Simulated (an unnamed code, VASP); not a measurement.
One calculation of CdTe, two programs

Contents of INCAR:

```
SYSTEM = CdTe
PREC = Accurate
ENCUT = 500
EDIFF = 1E-7
ISMEAR = -1
SIGMA = 0.02
LREAL = .FALSE.
LASPH = .TRUE.
NELM = 120
ALGO = Normal
ISIF = 3
LWAVE = .FALSE.
LCHARG = .FALSE.
GGA = PE
IBRION = 2
NSW = 60
EDIFFG = -0.005
GGA_COMPAT = .FALSE.
NELMIN = 4
```

The input KPOINTS:

```
Automatic mesh
0
G
  9 9 9
  0 0 0
```

POSCAR

```
CdTe
1.0
    0.0000000000      3.1072325060      3.1072325060
    3.1072325060      0.0000000000      3.1072325060
    3.1072325060      3.1072325060      0.0000000000
Cd Te
1 1
Direct
    0.0000000000      0.0000000000      0.0000000000
    0.2500000000      0.2500000000      0.2500000000
```

Input for the unnamed code:

```yaml
crystal:
  lattice:
    - [0.0, 3.107232506, 3.107232506]
    - [3.107232506, 0.0, 3.107232506]
    - [3.107232506, 3.107232506, 0.0]
  atoms:
    - { symbol: Cd, position: [0.0, 0.0, 0.0] }
    - { symbol: Te, position: [0.25, 0.25, 0.25] }
kpoints:
  mp_grid: { grid: [9, 9, 9] }
scf:
  occupations: { method: fermi_dirac, width: 0.02 }
hamiltonian:
  xc: pbe
  pseudopotentials: { kind: paw }
output:
  forces: true
  stress: true
  write_density: true
  write_potential: true
  elf: true
  volumetric_format: npy
relax:
  f_tol: 0.005
  max_steps: 40
  cell: {}
```

Alike in both runs: task relaxation of cell and atoms; functional PBE; k mesh 9 × 9 × 9; occupations fermi-dirac, width 0.02 eV; no spin polarisation.

```csv
,VASP,unnamed code
version,VASP 6.6.1,unnamed code
potentials or method,"VASP PAW PBE potentials, release 64 (Cd, Te)","PAW with the unnamed code's default frozen-core files, scalar-relativistic"
plane-wave cutoff (eV),500,420
valence electrons in the cell,18,36
```

VASP gave:

```
relaxed volume (Å³/atom)                                     : 36.21
relaxed cell length with the largest relative difference (Å) : 4.679
```

**Question.** Estimate the unnamed code's values.

**Answer.** Relaxed volume (Å³/atom): 36.20; relaxed cell length with the largest relative difference (Å): 4.678.

VASP's potentials hold 18 valence electrons a cell and the unnamed code's 36, so a difference there can come from the potentials and not from the codes.

Neither program's run includes spin-orbit coupling. Noted on VASP's run: the volume moved by over 15 %.

Cost of the runs:

|  | unnamed code | VASP |
| --- | --- | --- |
| wall time | 8.9 s | not given |
| run on | 3 threads | 1 core |
| processor | Arm Neoverse V1 | AMD EPYC 7R13 |
| launch command | `dft run input.yaml --threads 3 --pin off --max-ram 8192MiB --backend cpu --events-out ev --progress --plain --runs-dir out` | `mpirun -np 1 vasp_std > vasp.out` |

Each run was timed once on a shared host, so it is rough. The unnamed code's time covers its whole relaxation, of 5 steps. The unnamed code was a development build.
